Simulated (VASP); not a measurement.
Input of a VASP 6.6.1 run:

Contents of POSCAR:

```
Te3Se
1.0
    4.7170021543      0.0000000000      0.0000000000
    0.0000000000      4.7170021543      0.0000000000
    0.0000000000      0.0000000000      4.7170021543
Te Se
3 1
Direct
    0.0000000000      0.5000000000      0.5000000000
    0.5000000000      0.0000000000      0.5000000000
    0.5000000000      0.5000000000      0.0000000000
    0.0000000000      0.0000000000      0.0000000000
```

The input INCAR.step1:

```
PREC = Accurate ; ENCUT = 550
ISMEAR = 0 ; SIGMA = 0.1
LREAL = F ; LASPH = T
NELM = 120 ; GGA = PE
ALGO = Normal ; EDIFF = 1E-5
LWAVE = T ; LCHARG = F
GGA_COMPAT = F ; IBRION = 2
ISIF = 3 ; EDIFFG = -0.005
NELMIN = 4 ; NSW = 100
```

INCAR.step2

```
PREC = Accurate ; ENCUT = 550
EDIFF = 1E-7 ; ISMEAR = 0
SIGMA = 0.1 ; LREAL = F
LASPH = T ; NELM = 120
ALGO = Normal ; ISIF = 3
LWAVE = F ; LCHARG = F
METAGGA = R2SCAN ; LMIXTAU = T
IBRION = 2 ; NSW = 100
EDIFFG = -0.01 ; ISTART = 1
GGA_COMPAT = F ; NELMIN = 4
```

The input KPOINTS:

```
Automatic mesh
0
Gamma
  10 10 10
```

Potentials or basis: VASP PAW PBE potentials, release 64 (Te, Se).

Command:

```console
$ cat potpaw_PBE.64/Te/POTCAR potpaw_PBE.64/Se/POTCAR > POTCAR
$ cp INCAR.step1 INCAR
$ mpirun -np 1 vasp_std > vasp.out
$ cp INCAR.step2 INCAR
$ mpirun -np 1 vasp_std > vasp.out
```

**Question.** What does it give for the relaxed volume?

**Answer.** 26.17 Å³/atom.

**Question.** What does it give for the relaxed cell?

**Answer.** a = 4.713 Å, b = 4.713 Å, c = 4.713 Å, α = 90.00°, β = 90.00°, γ = 90.00°.

Final structure:
```
Te Se
1.0
     4.71298    0.00000    0.00000
     0.00000    4.71298    0.00000
     0.00000    0.00000    4.71298
Te Se
3 1
Direct
  0.00000 0.50000 0.50000
  0.50000 0.00000 0.50000
  0.50000 0.50000 0.00000
  0.00000 0.00000 0.00000
```

Caveat: the PAW data sets were made with another functional, which shifts forces and pressure a little.

Time and hardware: the r2SCAN cell relaxation behind this (4 atoms in its input) took 8.3 min of wall time on one MPI rank of virtual AMD Turin. The host was shared with other jobs, which can slow a run.
